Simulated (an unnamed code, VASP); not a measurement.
## ZnCd2Te3: VASP beside the unnamed code

POSCAR

```
ZnCd2Te3
1.0
    2.7381725464     -8.3570576699      0.0000000000
    2.7381725464      8.3570576699      0.0000000000
    0.0000000000      0.0000000000      4.0737630491
Zn Cd Te
1 2 3
Direct
    0.0000000000      0.0000000000      0.0000000000
    0.5000000000      0.0000000000      0.5000000000
    0.0000000000      0.5000000000      0.5000000000
    0.6423390211      0.3576609789      0.0000000000
    0.3576609789      0.6423390211      0.0000000000
    0.5000000000      0.5000000000      0.5000000000
```

File INCAR.step1:

```
SYSTEM = ZnCd2Te3
  PREC = Accurate
  ENCUT = 550
  ISMEAR = -1
  SIGMA = 0.03
  LREAL = .FALSE.
  LASPH = .TRUE.
  NELM = 120
  NBANDS = 36
  GGA = PE
  ALGO = Normal
  EDIFF = 1E-5
  LWAVE = .TRUE.
  LCHARG = .FALSE.
  GGA_COMPAT = .FALSE.
```

Contents of INCAR.step2:

```
SYSTEM = ZnCd2Te3
  PREC = Accurate
  ENCUT = 550
  EDIFF = 1E-6
  ISMEAR = -1
  SIGMA = 0.03
  LREAL = .FALSE.
  LASPH = .TRUE.
  NELM = 120
  ALGO = Normal
  ISIF = 2
  LWAVE = .FALSE.
  LCHARG = .TRUE.
  METAGGA = R2SCAN
  LMIXTAU = .TRUE.
  LUSE_VDW = .TRUE.
  IVDW_NL = 2
  BPARAM = 11.95
  CPARAM = 0.0093
  LELF = .TRUE.
  LVHAR = .TRUE.
  NBANDS = 36
  ISTART = 1
  GGA_COMPAT = .FALSE.
```

The input KPOINTS:

```
regular mesh
0
G
  6 6 8
  0 0 0
```

Input for the unnamed code:

```yaml
crystal:
  lattice:
    - [2.7381725464, -8.3570576699, 0.0]
    - [2.7381725464, 8.3570576699, 0.0]
    - [0.0, 0.0, 4.0737630491]
  atoms:
    - { symbol: Zn, position: [0.0, 0.0, 0.0] }
    - { symbol: Cd, position: [0.5, 0.0, 0.5] }
    - { symbol: Cd, position: [0.0, 0.5, 0.5] }
    - { symbol: Te, position: [0.6423390211, 0.3576609789, 0.0] }
    - { symbol: Te, position: [0.3576609789, 0.6423390211, 0.0] }
    - { symbol: Te, position: [0.5, 0.5, 0.5] }
kpoints:
  mp_grid: { grid: [6, 6, 8] }
  band_path:
    path:
      - [0.0, 0.0, 0.0]
      - [-0.5, 0.5, 0.0]
      - [-0.2768382895, 0.7231617105, 0.0]
      - [0.2768382895, 0.2768382895, 0.0]
      - [0.0, 0.0, 0.5]
      - [0.2768382895, 0.2768382895, 0.5]
      - [-0.2768382895, 0.7231617105, 0.5]
      - [-0.5, 0.5, 0.5]
      - [0.0, 0.5, 0.0]
    npoints: 1
hamiltonian:
  xc: r2scan
  dispersion: rvv10
scf:
  occupations: { method: fermi_dirac, width: 0.03 }
  n_extra_bands: 5
output:
  forces: true
  stress: true
  eigenvalues: true
```

Alike in both runs: task single point; functional r2SCAN; dispersion rVV10; k mesh 6 × 6 × 8; occupations fermi-dirac, width 0.03 eV; no spin polarisation.

```csv
,VASP,unnamed code
version,VASP 6.6.1,unnamed code
potentials or method,"VASP PAW PBE potentials, release 64 (Zn, Cd, Te)","plane waves, PAW"
plane-wave cutoff (eV),550,500
valence electrons in the cell,54,100
```

```csv
,VASP,unnamed code,unnamed code less VASP
pressure (GPa),0.3,0.0,-0.26
"traceless stress, the component that is largest in VASP (GPa)",0.17,0.17,-0.002
rms of the force components (eV/Å),0.002,0.013,+0.0106
```

VASP's potentials were made for PBE, not for r2SCAN. Atom by atom the forces differ by 0.011 eV/Å (rms over components). VASP's potentials hold 54 valence electrons a cell and the unnamed code's 100, so a difference there can come from the potentials and not from the codes.

Neither program's run includes spin-orbit coupling.

Time and hardware:

- unnamed code: 77 s of wall time on 2 threads of an Arm Neoverse V1, started by `dft run input.yaml --threads 2 --pin off --max-ram 2211MiB --backend cpu --events-out ev --progress --plain --runs-dir out`.

Each run was timed once on a shared host, so it is rough. A run may also have computed things that aren't shown. The unnamed code was a development build. These times show the scale of the cost.
